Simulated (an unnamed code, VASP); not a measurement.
# Two plane-wave programs on GdClF

```xyz
3
Lattice="3.6950 0.0000 0.0000 -1.8475 3.1999 0.0000 0.0000 0.0000 32.0000" Properties=species:S:1:pos:R:3 pbc="T T T"
Gd    0.0000    0.0000   16.2114
F     0.0000    2.1333   17.3467
Cl    1.8475    1.0666   14.4418
```

Alike in both runs: functional PBE; dispersion D3(BJ); k mesh 6 × 6 × 1; occupations gaussian, width 0.1 eV; collinear spin.

The unnamed code relaxed the structure, and its values are those at the end. VASP's run is a single point on that final structure, the one shown.

```csv
,VASP,unnamed code
version,VASP 6.6.1,unnamed code
potentials or method,"VASP PAW PBE potentials, release 64 (Gd, F, Cl), cutoff 520 eV","scalar-relativistic, plane waves, PAW"
valence electrons in the cell,32,32
```

|  | VASP | unnamed code | unnamed code less VASP |
| --- | --- | --- | --- |
| gap on the k mesh at the Fermi level (eV) | none | none | - |
| rms of the force components (eV/Å) | 0.004 | 0.006 | +0.0014 |
| net moment per atom (μB) | 2.45 | 2.45 | -0.009 |
| size of the moment on the site where the two differ most (μB) | 6.76 | 6.73 | -0.033 |
| work function, face that differs most (eV) | 2.45 | 2.42 | -0.031 |

Site moments also hang on the region over which each program counts them. A gap of «none» marks a metal or a gap that the smearing closes.

Spin-orbit coupling is off throughout.

How long it took:

|  | unnamed code | VASP |
| --- | --- | --- |
| wall time | 22 s | not given |
| run on | 4 threads | 1 core |
| processor | Arm Neoverse V2 | Intel Xeon 8259CL |
| launch command | `dft run input.yaml --threads 4 --pin off --max-ram 10240MiB --backend cpu --events-out ev --progress --plain --runs-dir out` | `mpirun -np 1 vasp_std > vasp.out` |

Each time is that of a single run on a host shared with other jobs, which can slow it. The unnamed code's time covers its whole relaxation, of 4 steps. The unnamed code was a development build.
